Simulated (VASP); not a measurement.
Set up this calculation in VASP 6.6.1, as the native input.

```
Task                   : single point
Functional             : PBEsol
Potentials or basis    : VASP PAW PBE potentials, release 64 (O, Zr_sv, C)
Cutoff                 : 520 eV
k mesh                 : 12 × 12 × 1
Occupations            : gaussian, width 0.03 eV
Spin                   : no spin polarisation
Dipole correction      : yes
Further INCAR settings : ALGO = Normal; EDIFF = 1e-06; NBANDS = 28; NELMDL = -8
```

The structure of Zr2CO2 lies in POSCAR:

```
Zr2CO2
1.0
    3.2957958726      0.0000000000      0.0000000000
   -1.6478979363      2.8542429514      0.0000000000
    0.0000000000      0.0000000000     20.6129890851
O Zr C
2 2 1
Direct
    0.6666666667      0.3333333333      0.3881047997
    0.3333333333      0.6666666667      0.6118952003
    0.3333333333      0.6666666667      0.4321731364
    0.6666666667      0.3333333333      0.5678268636
    0.0000000000      0.0000000000      0.5000000000
```

One way to write it, as run:

INCAR

```
ALGO     = Normal         # electronic algorithm
DIPOL    = 0.5 0.5 0.500
EDIFF    = 1E-6           # SCF threshold, eV
ENCUT    = 520            # plane-wave cutoff, eV
GGA      = PS             # functional
GGA_COMPAT= False        
IDIPOL   = 3            
ISIF     = 2              # what is computed and relaxed
ISMEAR   = 0              # smearing method
LASPH    = True           # aspherical terms in the spheres
LCHARG   = False          # write CHGCAR
LDIPOL   = True         
LREAL    = False          # projectors in reciprocal space
LWAVE    = False          # write WAVECAR
NBANDS   = 28             # bands
NELM     = 120            # most SCF steps
NELMDL   = -8           
PREC     = Accurate       # precision mode
SIGMA    = 0.03           # smearing width, eV
```

KPOINTS

```
k-points
0
Gamma
  12 12 1
```

Potentials or basis: VASP PAW PBE potentials, release 64 (O, Zr_sv, C).

Launch:

```bash
$ cat potpaw_PBE.64/O/POTCAR potpaw_PBE.64/Zr_sv/POTCAR potpaw_PBE.64/C/POTCAR > POTCAR
$ mpirun -np 1 vasp_std > vasp.out
```

It gave:

The largest force is 0.193 eV/Å and the band gap on the k mesh is 0.92 eV (least direct gap 1.78 eV).

Caveat: the PAW data sets were made with another functional, which shifts forces and pressure a little.

It took 3.6 min on 1 thread of Intel(R) Xeon(R) Processor (Emerald Rapids) (shared host), peak memory 0.4 GiB.
